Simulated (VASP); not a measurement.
Input of a VASP 6.6.1 run:

The input INCAR:

```
  PREC = Accurate
  ENCUT = 400
  EDIFF = 1E-6
  ISMEAR = 0
  SIGMA = 0.1
  LREAL = F
  LASPH = T
  NELM = 120
  ALGO = Normal
  ISIF = 2
  LWAVE = F
  LCHARG = F
  GGA = PE
  NBANDS = 26
  GGA_COMPAT = F
```

KPOINTS

```
Automatic mesh
0
Gamma
  3 3 2
```

POSCAR

```
K2Al2H7
1.0
    0.0000000000      5.3965220000      0.0000000000
    5.3965220000      0.0000000000      0.0000000000
    2.6982610000      2.6982610000     -6.2775970000
K H Al
2 7 2
Direct
    0.3512936643      0.1238321623      0.7647736865
    0.6248643933      0.8790812760      0.2460731391
    0.8415909207      0.8196706913      0.8611376296
    0.3172908257      0.2599442607      0.3989125138
    0.8110041675      0.3192561491      0.8634743517
    0.8082339277      0.3373528676      0.4200304671
    0.1469643692      0.1918051018      0.1251697106
    0.5789402186      0.6922922998      0.6480779190
    0.2354533093      0.6902271432      0.1199261437
    0.8406173573      0.6418245051      0.7216106736
    0.1253981696      0.3690547321      0.2681905194
```

Potentials or basis: VASP PAW PBE potentials, release 64 (K_sv, H, Al).

Launch:

```bash
$ cat potpaw_PBE.64/K_sv/POTCAR potpaw_PBE.64/H/POTCAR potpaw_PBE.64/Al/POTCAR > POTCAR
$ mpirun -np 1 vasp_std > vasp.out
```

Question: Predict the band gap on the k mesh.

Answer: Zero (an odd number of electrons rules out a gap without spin polarisation).

Question: Estimate the pressure.

Answer: -0.4 GPa.

Question: What does it give for the largest force?

Answer: 0.177 eV/Å.

Stress tensor (GPa, compression positive):
```
-0.45  0.03  0.05
 0.03 -1.31  0.16
 0.05  0.16  0.55
```

Caveat: the k points lie up to 0.50 Å⁻¹ apart, too coarse for converged energies and pressures of a metal; an odd number of electrons without spin polarisation forces a metal; a magnetic or distorted state may lie lower.

Cost: the PBE single point behind this (11 atoms in its input) took 47 s of wall time on one MPI rank of Intel Xeon (Emerald Rapids). The host was shared with other jobs.
